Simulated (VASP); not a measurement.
# PbS (Pm-3m) in VASP: single point with PBE-based screened hybrid with 25 % exact exchange

Aim: the single point of PbS with PBE-based screened hybrid with 25 % exact exchange.

Everything below comes from runs of VASP 6.6.1. Logs are shortened: lines on timing, memory, paths and dates and some standing lists are left out, and cuts for length are marked.

## (1) The cell of the first run

It takes space group Pm-3m (No. 221, cubic). Conventional cell: a = 3.654 Å, b = 3.654 Å, c = 3.654 Å, α = 90.00°, β = 90.00°, γ = 90.00°. Pb (site symmetry m-3m) has 8 S at 3.16 Å and 6 Pb at 3.65 Å within 4.2 Å. S (site symmetry m-3m) has 8 Pb at 3.16 Å and 6 S at 3.65 Å within 4.2 Å.

## (2) Single point, PBE-based screened hybrid with 25 % exact exchange

Contents of POSCAR:

```
PbS
1.0
    3.6536590000      0.0000000000      0.0000000000
    0.0000000000      3.6536590000      0.0000000000
    0.0000000000      0.0000000000      3.6536590000
Pb S
1 1
Direct
    0.0000000000      0.0000000000      0.0000000000
    0.5000000000      0.5000000000      0.5000000000
```

Contents of INCAR.step1:

```
PREC = Accurate ; ENCUT = 520
EDIFF = 1E-5 ; ISMEAR = -1
SIGMA = 0.05 ; LREAL = F
LASPH = T ; NELM = 80
ALGO = Normal ; ISIF = 2
LWAVE = T ; GGA = PE
NBANDS = 17
```

Contents of INCAR.step2:

```
PREC = Accurate ; ENCUT = 520
EDIFF = 1E-6 ; ISMEAR = -1
SIGMA = 0.05 ; LREAL = F
LASPH = T ; NELM = 80
ALGO = Normal ; ISIF = 2
LWAVE = F ; LCHARG = T
GGA = PE ; LHFCALC = T
AEXX = 0.25 ; HFSCREEN = 0.2
PRECFOCK = Normal ; LELF = T
LVHAR = T ; ISTART = 1
NBANDS = 17
```

Contents of KPOINTS:

```
Automatic mesh
0
Gamma
  4 4 4
```

Potentials or basis: VASP PAW PBE potentials, release 64 (Pb_d, S).

Launch:

```sh
$ cat potpaw_PBE.64/Pb_d/POTCAR potpaw_PBE.64/S/POTCAR > POTCAR
$ cp INCAR.step1 INCAR
$ mpirun -np 1 vasp_std > vasp.out
$ cp INCAR.step2 INCAR
$ mpirun -np 1 vasp_std > vasp.out
```

OUTCAR:

```text
PREC = Accurate
   ENCUT = 520
   EDIFF = 1E-6
   ISMEAR = -1
   LREAL = F
   LASPH = T
   NELM = 80
   ISIF = 2
   GGA = PE
   LHFCALC = T
   AEXX = 0.25
   HFSCREEN = 0.2
   PRECFOCK = Normal
   ISTART = 1

 ion  position               nearest neighbor table
   1  0.000  0.000  0.000-   2 3.16   2 3.16   2 3.16   2 3.16   2 3.16   2 3.16   2 3.16   2 3.16

   2  0.500  0.500  0.500-   1 3.16   1 3.16   1 3.16   1 3.16   1 3.16   1 3.16   1 3.16   1 3.16

  LATTYP: Found a simple cubic cell.
 ALAT       =     3.6536590000

  Lattice vectors:

 A1 = (   3.6536590000,   0.0000000000,   0.0000000000)
 A2 = (   0.0000000000,   3.6536590000,   0.0000000000)
 A3 = (   0.0000000000,   0.0000000000,   3.6536590000)

Analysis of symmetry for initial positions (statically):
=====================================================================
 Subroutine PRICEL returns:
 Original cell was already a primitive cell.

 Routine SETGRP: Setting up the symmetry group for a
 simple cubic supercell.

 Subroutine GETGRP returns: Found 48 space group operations
 (whereof 48 operations were pure point group operations)
 out of a pool of 48 trial point group operations.

The static configuration has the point symmetry O_h .

Analysis of symmetry for dynamics (positions and initial velocities):
=====================================================================
 Subroutine PRICEL returns:
 Original cell was already a primitive cell.

 Routine SETGRP: Setting up the symmetry group for a
 simple cubic supercell.

 Subroutine GETGRP returns: Found 48 space group operations
 (whereof 48 operations were pure point group operations)
 out of a pool of 48 trial point group operations.

The dynamic configuration has the point symmetry O_h .

 Subroutine INISYM returns: Found 48 space group operations
 (whereof 48 operations are pure point group operations),
 and found     1 'primitive' translations

----------------------------------------------------------------------------------------

                                     Primitive cell

  volume of cell :      48.7735

  direct lattice vectors                    reciprocal lattice vectors
     3.653659000  0.000000000  0.000000000     0.273698230  0.000000000  0.000000000
     0.000000000  3.653659000  0.000000000     0.000000000  0.273698230  0.000000000
[... 74 lines left out ...]
   IBRION =     -1    ionic relax: 0-MD 1-quasi-New 2-CG
   NFREE  =      0    steps in history (QN), initial steepest desc. (CG)
   ISIF   =      2    stress and relaxation
   ISYM   =      3    0-nonsym 1-usesym 2-fastsym
   POTIM  = 0.5000    time-step for ionic-motion
   TEBEG  =    0.0;   TEEND  =   0.0 temperature during run
   PSTRESS=    0.0 pullay stress
   NELECT =      20.0000    total number of electrons
   NUPDOWN=      -1.0000    fix difference up-down
   EMIN   =  10.00;   EMAX   =-10.00  energy-range for DOS
   EFERMI =   0.00;   METHOD = LEGACY
   ISMEAR =    -1;   SIGMA  =   0.05  broadening in eV -4-tet -1-fermi 0-gaus
   EFERMI_NEDOS =   21; number of points for ismear=-14 and -15
   IALGO  =     38    algorithm
   IMIX   =      1    mixing-type and parameters
     AMIX     =   0.40;   BMIX     =  1.00
     AMIX_MAG =   1.60;   BMIX_MAG =  1.00
  volume/ion in A,a.u.               =      24.39       164.57
  Fermi-wavevector in a.u.,A,eV,Ry     =   1.216252  2.298383 20.126668  1.479268
  Thomas-Fermi vector in A             =   2.351612
   LORBIT       =      0    0 simple, 1 ext, 2 COOP (PROOUT), +10 PAW based schemes
   GGA     = PE    functional components
   LHFCALC =     T    Hartree Fock is set to
   PRECFOCK=normal    Normal, Fast or Accurate (Low or Medium for compatibility)
   ENCUT4O =  -1.0   cutoff for four orbital integrals eV
   NKREDX  =     1    reduce k-point grid by
   NKREDY  =     1    reduce k-point grid by
   NKREDZ  =     1    reduce k-point grid by
   AEXX    =    0.2500 exact exchange contribution
   HFSCREEN=    0.2000 screening length (either q_TF or 0.3 A-1)
   HFSCREENC=   0.2000 screening length for correlation (either q_TF or 0.3 A-1)
   ENCUTFOCK=  -1.0 apply spherical cutoff to Coloumb kernel
   IVDW    =     0    specifies the selected vdW correction
   LEPSILON=     F    determine dielectric tensor
   LRPA    =     F    only Hartree local field effects (RPA)
 non-spin polarized calculation
  energy-cutoff  :      520.00
  volume of cell :       48.77
 maximum number of plane-waves:      1357
 NGX is ok and might be reduce to    28

 number of electron      19.9999995 magnetization

 Free energy of the ion-electron system (eV)
  ---------------------------------------------------
  ext. energy  EPLUGINS =         0.00000000
  ---------------------------------------------------
  free energy    TOTEN  =        -9.80318458 eV

  energy without entropy =       -9.79770240  energy(sigma->0) =       -9.80044349

 E-fermi :   5.6851     XC(G=0):  -8.4110

 val. band max:        5.6305580159   @ k =   0.5000   0.5000   0.5000
 cond. band min:       5.7383893481   @ k =   0.5000   0.0000   0.0000
 fundamental gap:      0.1078313321
 Fermi energy:         5.6850521500

 k-point     1 :       0.0000    0.0000    0.0000
  band No.  band energies     occupation
      1     -12.9561      2.00000
      2     -12.9561      2.00000
      3     -12.7499      2.00000
      4     -12.7499      2.00000
      5     -12.7499      2.00000
      6      -8.8293      2.00000
[... 177 lines left out ...]
      4     -12.6904      2.00000
      5     -12.6904      2.00000
      6      -6.3530      2.00000
[... 9 lines left out ...]
     16      20.7548      0.00000
     17      23.6677      0.00000

------------------------ aborting loop because EDIFF is reached ----------------------------------------

  FORCE on cell =-STRESS in cart. coord.  units (eV):
  Direction    XX          YY          ZZ          XY          YZ          ZX
  --------------------------------------------------------------------------------------
  -------------------------------------------------------------------------------------
  Total       -0.6630141     -0.6630141     -0.6630141      0.0000000      0.0000000      0.0000000
  in kB      -21.7795712    -21.7795712    -21.7795712      0.0000000      0.0000000      0.0000000
  external PRESSURE =     -21.7795712 kB  Pullay stress =       0.0000000 kB

 VOLUME and BASIS-vectors are now :
 -----------------------------------------------------------------------------
  energy-cutoff  :      520.00
  volume of cell :       48.77
      direct lattice vectors                 reciprocal lattice vectors
     3.653659000  0.000000000  0.000000000     0.273698230  0.000000000  0.000000000
     0.000000000  3.653659000  0.000000000     0.000000000  0.273698230  0.000000000
     0.000000000  0.000000000  3.653659000     0.000000000  0.000000000  0.273698230

 POSITION                                       TOTAL-FORCE (eV/Angst)
 -----------------------------------------------------------------------------------
      0.00000      0.00000      0.00000         0.000000      0.000000      0.000000
      1.82683      1.82683      1.82683         0.000000      0.000000      0.000000
 -----------------------------------------------------------------------------------
    total drift:                                0.000005     -0.000000      0.000002

  FREE ENERGIE OF THE ION-ELECTRON SYSTEM (eV)
  ---------------------------------------------------
  free  energy   TOTEN  =        -9.8031845823 eV

  energy  without entropy=       -9.7977023993  energy(sigma->0) =       -9.80044349
```

OUTCAR.step1:

```text
PREC = Accurate
   ENCUT = 520
   EDIFF = 1E-5
   ISMEAR = -1
   LREAL = F
[... 406 lines left out ...]
      0.00000      0.00000      0.00000         0.000000      0.000000      0.000000
      1.82683      1.82683      1.82683         0.000000      0.000000      0.000000
 -----------------------------------------------------------------------------------
    total drift:                               -0.000000      0.000000      0.000000

  FREE ENERGIE OF THE ION-ELECTRON SYSTEM (eV)
  ---------------------------------------------------
  free  energy   TOTEN  =        -8.1840528833 eV

  energy  without entropy=       -8.1765070118  energy(sigma->0) =       -8.18027995
```

It took 6.2 min on 1 thread of Intel Xeon Platinum 8488C (Sapphire Rapids), shared host; peak memory 0.28 GiB.

What came out:

```
Free energy            : -9.8032 eV
Pressure               : -2.2 GPa
Band gap on the k mesh : zero (bands 10 and 11 overlap by 0.11 eV)
```

Levels at points of the mesh, in eV from the Fermi level:
```
           k point  band 7  band 8  band 9  band 10  band 11  band 12  band 13  band 14
(0.00, 0.00, 0.00)   -7.09   -1.80   -1.80    -1.80     6.26     6.26     7.60     7.60
(0.50, 0.00, 0.00)   -9.75   -0.57   -0.57     0.05     0.89     4.72     4.72     7.61
(0.50, 0.50, 0.00)   -7.68   -4.89   -4.89    -0.34     5.11     5.11     6.90     8.10
(0.50, 0.50, 0.50)   -6.23   -2.67   -2.67    -2.67    -0.05    -0.05    -0.05    15.07
```

Caveat: the k points lie up to 0.43 Å⁻¹ apart; the PAW data sets were made with another functional, which shifts forces and pressure a little; spin-orbit coupling is left out, which moves the levels of the heavy elements.

The gap in the log of VASP goes by the Fermi energy; the results here count the filled bands.